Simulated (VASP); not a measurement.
# NaCuH3 (Pm-3m) in VASP: notebook

The runs below take NaCuH3 through single point, with PBE.

Program: VASP 6.6.1. These are calculated values, not measurements. Logs are shortened: lines on timing, memory, paths and dates and some standing lists are left out, and cuts for length are marked.

## 1. The cell of the first run

The structure is cubic, space group Pm-3m (No. 221). Conventional cell: a = 3.539 Å, b = 3.539 Å, c = 3.539 Å, α = 90.00°, β = 90.00°, γ = 90.00°. Within 3.3 Å of Na (site symmetry m-3m) lie 12 H at 2.50 Å and 8 Cu at 3.06 Å. Cu (site symmetry m-3m) has 6 H at 1.77 Å within 2.4 Å. Within 2.4 Å of H (site symmetry 4/mmm) lie 2 Cu at 1.77 Å.

## 2. Single point, PBE (8.86 Å³/atom)

The input, INCAR:

```
ALGO     = Normal         # electronic algorithm
EDIFF    = 1E-6           # SCF threshold, eV
ENCUT    = 600            # plane-wave cutoff, eV
GGA      = PE             # functional
GGA_COMPAT= False        
ISIF     = 2              # what is computed and relaxed
ISMEAR   = 0              # smearing method
LASPH    = True           # aspherical terms in the spheres
LCHARG   = True           # write CHGCAR
LELF     = True           # ELF
LREAL    = False          # projectors in reciprocal space
LVHAR    = True         
LWAVE    = False          # write WAVECAR
NBANDS   = 18             # bands
NELM     = 120            # most SCF steps
PREC     = Accurate       # precision mode
SIGMA    = 0.1            # smearing width, eV
```

The input, KPOINTS:

```
k-points
0
Gamma
  10 10 10
```

The input, POSCAR:

```
NaCuH3
1.0
    3.5385226675      0.0000000000      0.0000000000
    0.0000000000      3.5385226675      0.0000000000
    0.0000000000      0.0000000000      3.5385226675
Na Cu H
1 1 3
Direct
    0.0000000000      0.0000000000      0.0000000000
    0.5000000000      0.5000000000      0.5000000000
    0.0000000000      0.5000000000      0.5000000000
    0.5000000000      0.0000000000      0.5000000000
    0.5000000000      0.5000000000      0.0000000000
```

Potentials or basis: VASP PAW PBE potentials, release 64 (Na_pv, Cu, H).

The run is started by

```console
$ cat potpaw_PBE.64/Na_pv/POTCAR potpaw_PBE.64/Cu/POTCAR potpaw_PBE.64/H/POTCAR > POTCAR
$ mpirun -np 1 vasp_std > vasp.out
```

OUTCAR:

```text
EDIFF = 1E-6
   ENCUT = 600
   GGA = PE
   ISIF = 2
   ISMEAR = 0
   LASPH = True
   LREAL = False
   NELM = 120
   PREC = Accurate

 ion  position               nearest neighbor table
   1  0.000  0.000  0.000-
   2  0.500  0.500  0.500-   3 1.77   4 1.77   5 1.77   5 1.77   4 1.77   3 1.77
   3  0.000  0.500  0.500-   2 1.77   2 1.77
   4  0.500  0.000  0.500-   2 1.77   2 1.77
   5  0.500  0.500  0.000-   2 1.77   2 1.77

  LATTYP: Found a simple cubic cell.
 ALAT       =     3.5385226675

  Lattice vectors:

 A1 = (   3.5385226675,   0.0000000000,   0.0000000000)
 A2 = (   0.0000000000,   3.5385226675,   0.0000000000)
 A3 = (   0.0000000000,   0.0000000000,   3.5385226675)

Analysis of symmetry for initial positions (statically):
=====================================================================
 Subroutine PRICEL returns:
 Original cell was already a primitive cell.

 Routine SETGRP: Setting up the symmetry group for a
 simple cubic supercell.

 Subroutine GETGRP returns: Found 48 space group operations
 (whereof 48 operations were pure point group operations)
 out of a pool of 48 trial point group operations.

The static configuration has the point symmetry O_h .

Analysis of symmetry for dynamics (positions and initial velocities):
=====================================================================
 Subroutine PRICEL returns:
 Original cell was already a primitive cell.

 Routine SETGRP: Setting up the symmetry group for a
 simple cubic supercell.

 Subroutine GETGRP returns: Found 48 space group operations
 (whereof 48 operations were pure point group operations)
 out of a pool of 48 trial point group operations.

The dynamic configuration has the point symmetry O_h .

 Subroutine INISYM returns: Found 48 space group operations
 (whereof 48 operations are pure point group operations),
 and found     1 'primitive' translations

----------------------------------------------------------------------------------------

                                     Primitive cell

  volume of cell :      44.3063

  direct lattice vectors                    reciprocal lattice vectors
     3.538522668  0.000000000  0.000000000     0.282603814  0.000000000  0.000000000
     0.000000000  3.538522668  0.000000000     0.000000000  0.282603814  0.000000000
     0.000000000  0.000000000  3.538522668     0.000000000  0.000000000  0.282603814

  length of vectors
     3.538522668  3.538522668  3.538522668     0.282603814  0.282603814  0.282603814

  position of ions in fractional coordinates (direct lattice)
     0.000000000  0.000000000  0.000000000
     0.500000000  0.500000000  0.500000000
     0.000000000  0.500000000  0.500000000
     0.500000000  0.000000000  0.500000000
     0.500000000  0.500000000  0.000000000

  ion indices of the primitive-cell ions
   primitive index   ion index
                 1           1
                 2           2
                 3           3
                 4           4
                 5           5

----------------------------------------------------------------------------------------

 KPOINTS: k-points

Automatic generation of k-mesh.
 Grid dimensions read from file:
 generate k-points for:   10   10   10

 Generating k-lattice:

  Cartesian coordinates                     Fractional coordinates (reciprocal lattice)
     0.028260381  0.000000000  0.000000000     0.100000000  0.000000000  0.000000000
     0.000000000  0.028260381  0.000000000     0.000000000  0.100000000  0.000000000
     0.000000000  0.000000000  0.028260381     0.000000000  0.000000000  0.100000000

  Length of vectors
     0.028260381  0.028260381  0.028260381

  Shift w.r.t. Gamma in fractional coordinates (k-lattice)
     0.000000000  0.000000000  0.000000000

 Subroutine IBZKPT returns following result:
 ===========================================

 Found     56 irreducible k-points:

 Following reciprocal coordinates:
            Coordinates               Weight
  0.000000  0.000000  0.000000      1.000000
  0.100000  0.000000  0.000000      6.000000
  0.200000  0.000000  0.000000      6.000000
  0.300000  0.000000  0.000000      6.000000
  0.400000  0.000000  0.000000      6.000000
  0.500000  0.000000  0.000000      3.000000
[... 16 lines left out ...]
  0.200000  0.100000  0.100000     24.000000
  0.300000  0.100000  0.100000     24.000000
 [... further k-points ...]
   k-points           NKPTS =     56   k-points in BZ     NKDIM =     56   number of bands    NBANDS=     18
   number of dos      NEDOS =    301   number of ions     NIONS =      5
   total plane-waves  NPLWV =  21952
   dimension x,y,z NGX =    28 NGY =   28 NGZ =   28
   dimension x,y,z NGXF=    56 NGYF=   56 NGZF=   56
   ions per type =               1   1   3
   NGX,Y,Z   is equivalent  to a cutoff of  13.15, 13.15, 13.15 a.u.
   NGXF,Y,Z  is equivalent  to a cutoff of  26.31, 26.31, 26.31 a.u.
 SYSTEM =  unknown system
   PREC   = accura    normal or accurate (medium, high low for compatibility)
   ISTART =      0    job   : 0-new  1-cont  2-samecut
   ICHARG =      2    charge: 1-file 2-atom 10-const
   ISPIN  =      1    spin polarized calculation?
   LNONCOLLINEAR =      F non collinear calculations
   LSORBIT =      F    spin-orbit coupling
   LASPH  =      T    aspherical Exc in radial PAW
   ENCUT  =  600.0 eV  44.10 Ry    6.64 a.u.   7.07  7.07  7.07*2*pi/ulx,y,z
   NELM   =    120;   NELMIN=  2; NELMDL= -5     # of ELM steps
   EDIFF  = 0.1E-05   stopping-criterion for ELM
   LREAL  =      F    real-space projection
   EDIFFG = 0.1E-04   stopping-criterion for IOM
   NSW    =      0    number of steps for IOM
   IBRION =     -1    ionic relax: 0-MD 1-quasi-New 2-CG
   NFREE  =      0    steps in history (QN), initial steepest desc. (CG)
   ISIF   =      2    stress and relaxation
   ISYM   =      2    0-nonsym 1-usesym 2-fastsym
   POTIM  = 0.5000    time-step for ionic-motion
   TEBEG  =    0.0;   TEEND  =   0.0 temperature during run
   PSTRESS=    0.0 pullay stress
   NELECT =      21.0000    total number of electrons
   NUPDOWN=      -1.0000    fix difference up-down
   EMIN   =  10.00;   EMAX   =-10.00  energy-range for DOS
   EFERMI =   0.00;   METHOD = LEGACY
   ISMEAR =     0;   SIGMA  =   0.10  broadening in eV -4-tet -1-fermi 0-gaus
   EFERMI_NEDOS =   21; number of points for ismear=-14 and -15
   IALGO  =     38    algorithm
   IMIX   =      4    mixing-type and parameters
     AMIX     =   0.40;   BMIX     =  1.00
     AMIX_MAG =   1.60;   BMIX_MAG =  1.00
  volume/ion in A,a.u.               =       8.86        59.80
  Fermi-wavevector in a.u.,A,eV,Ry     =   1.276417  2.412079 22.167164  1.629241
  Thomas-Fermi vector in A             =   2.409074
   LORBIT       =      0    0 simple, 1 ext, 2 COOP (PROOUT), +10 PAW based schemes
   GGA     = PE    functional components
   LHFCALC =     F    Hartree Fock is set to
   AEXX    =    0.0000 exact exchange contribution
   IVDW    =     0    specifies the selected vdW correction
   LEPSILON=     F    determine dielectric tensor
   LRPA    =     F    only Hartree local field effects (RPA)
 non-spin polarized calculation
 Gauss-broadening in eV      SIGMA  =   0.10
  energy-cutoff  :      600.00
  volume of cell :       44.31
 maximum number of plane-waves:      1498
   NGX = 15   NGY = 15   NGZ = 15

 number of electron      20.9999979 magnetization

 Free energy of the ion-electron system (eV)
  ---------------------------------------------------
  ext. energy  EPLUGINS =         0.00000000
  ---------------------------------------------------
  free energy    TOTEN  =       -15.31460305 eV

  energy without entropy =      -15.31177972  energy(sigma->0) =      -15.31319138

 E-fermi :   2.6665     XC(G=0):  -9.7146

 val. band max:        2.6058356538   @ k =   0.3000   0.2000   0.2000
 cond. band min:       2.7448422786   @ k =   0.4000   0.2000   0.2000
 fundamental gap:      0.1390066249
 Fermi energy:         2.6665020322

 k-point     1 :       0.0000    0.0000    0.0000
  band No.  band energies     occupation
      1     -20.9641      2.00000
      2     -20.9641      2.00000
      3     -20.9641      2.00000
      4      -6.2736      2.00000
      5      -2.4961      2.00000
      6      -2.4961      2.00000
[... 10 lines left out ...]
     17      16.3250      0.00000
     18      19.2007      0.00000

 k-point     2 :       0.1000    0.0000    0.0000
  band No.  band energies     occupation
      1     -20.9683      2.00000
      2     -20.9638      2.00000
      3     -20.9638      2.00000
      4      -6.1654      2.00000
      5      -2.4842      2.00000
      6      -2.4749      2.00000
[... 10 lines left out ...]
     17      16.0922      0.00000
     18      17.8833      0.00000

 k-point     3 :       0.2000    0.0000    0.0000
  band No.  band energies     occupation
      1     -20.9791      2.00000
      2     -20.9629      2.00000
      3     -20.9629      2.00000
      4      -5.8526      2.00000
      5      -2.4528      2.00000
      6      -2.4239      2.00000
[... 10 lines left out ...]
     17      15.3225      0.00000
     18      16.2099      0.00000

 k-point     4 :       0.3000    0.0000    0.0000
  band No.  band energies     occupation
      1     -20.9924      2.00000
      2     -20.9618      2.00000
      3     -20.9618      2.00000
      4      -5.3809      2.00000
      5      -2.4137      2.00000
      6      -2.3808      2.00000
[... 375 lines left out ...]
      4      -5.9494      2.00000
      5      -2.4431      2.00000
      6      -2.4431      2.00000
[... 10 lines left out ...]
     17      14.5037      0.00000
     18      16.8081      0.00000

 k-point    23 :       0.2000    0.1000    0.1000
  band No.  band energies     occupation
      1     -20.9782      2.00000
      2     -20.9668      2.00000
      3     -20.9661      2.00000
      4      -5.6375      2.00000
      5      -2.4093      2.00000
      6      -2.3806      2.00000
[... 10 lines left out ...]
     17      14.1032      0.00000
     18      16.5227      0.00000

 k-point    24 :       0.3000    0.1000    0.1000
  band No.  band energies     occupation
      1     -20.9911      2.00000
      2     -20.9656      2.00000
      3     -20.9650      2.00000
      4      -5.1673      2.00000
      5      -2.3670      2.00000
      6      -2.3146      2.00000
[... 10 lines left out ...]
     17      14.4630      0.00000
     18      16.2703      0.00000

 [... further k-points ...]

------------------------ aborting loop because EDIFF is reached ----------------------------------------

  FORCE on cell =-STRESS in cart. coord.  units (eV):
  Direction    XX          YY          ZZ          XY          YZ          ZX
  --------------------------------------------------------------------------------------
  -------------------------------------------------------------------------------------
  Total       -0.4802057     -0.4802057     -0.4802057     -0.0000000      0.0000000     -0.0000000
  in kB      -17.3648866    -17.3648866    -17.3648866     -0.0000000      0.0000000     -0.0000000
  external PRESSURE =     -17.3648866 kB  Pullay stress =       0.0000000 kB

 VOLUME and BASIS-vectors are now :
 -----------------------------------------------------------------------------
  energy-cutoff  :      600.00
  volume of cell :       44.31
      direct lattice vectors                 reciprocal lattice vectors
     3.538522668  0.000000000  0.000000000     0.282603814  0.000000000  0.000000000
     0.000000000  3.538522668  0.000000000     0.000000000  0.282603814  0.000000000
     0.000000000  0.000000000  3.538522668     0.000000000  0.000000000  0.282603814

 POSITION                                       TOTAL-FORCE (eV/Angst)
 -----------------------------------------------------------------------------------
      0.00000      0.00000      0.00000         0.000000      0.000000      0.000000
      1.76926      1.76926      1.76926         0.000000      0.000000      0.000000
      0.00000      1.76926      1.76926         0.000000      0.000000      0.000000
      1.76926      0.00000      1.76926         0.000000      0.000000      0.000000
      1.76926      1.76926      0.00000         0.000000      0.000000      0.000000
 -----------------------------------------------------------------------------------
    total drift:                                0.000000      0.000000      0.000000

  FREE ENERGIE OF THE ION-ELECTRON SYSTEM (eV)
  ---------------------------------------------------
  free  energy   TOTEN  =       -15.3146030512 eV

  energy  without entropy=      -15.3117797172  energy(sigma->0) =      -15.31319138
```

It took 48 s on 1 thread of Intel Xeon 8481C, shared host; peak memory 0.19 GiB.

What came out:

| Item | Value |
| --- | --- |
| Free energy | -15.3146 eV |
| Pressure | -1.7 GPa |
| Band gap on the k mesh | zero (an odd number of electrons rules out a gap without spin polarisation) |

Levels at points of the mesh, in eV from the Fermi level:
```csv
k point,band 9,band 10,band 11,band 12,band 13,band 14
"(0.00, 0.00, 0.00)",-3.04,2.09,2.09,5.11,5.11,5.11
"(0.50, 0.00, 0.00)",-3.03,-2.88,2.54,6.66,6.66,6.94
"(0.50, 0.50, 0.00)",-3.17,-3.12,-2.17,3.59,8.20,8.84
"(0.50, 0.50, 0.50)",-3.44,-3.12,-3.12,1.15,5.07,5.07
```

Caveat: an odd number of electrons without spin polarisation forces a metal; a magnetic or distorted state may lie lower.

[end of part 1 of 2]

The gap in the log of VASP goes by the Fermi energy; the results here count the filled bands.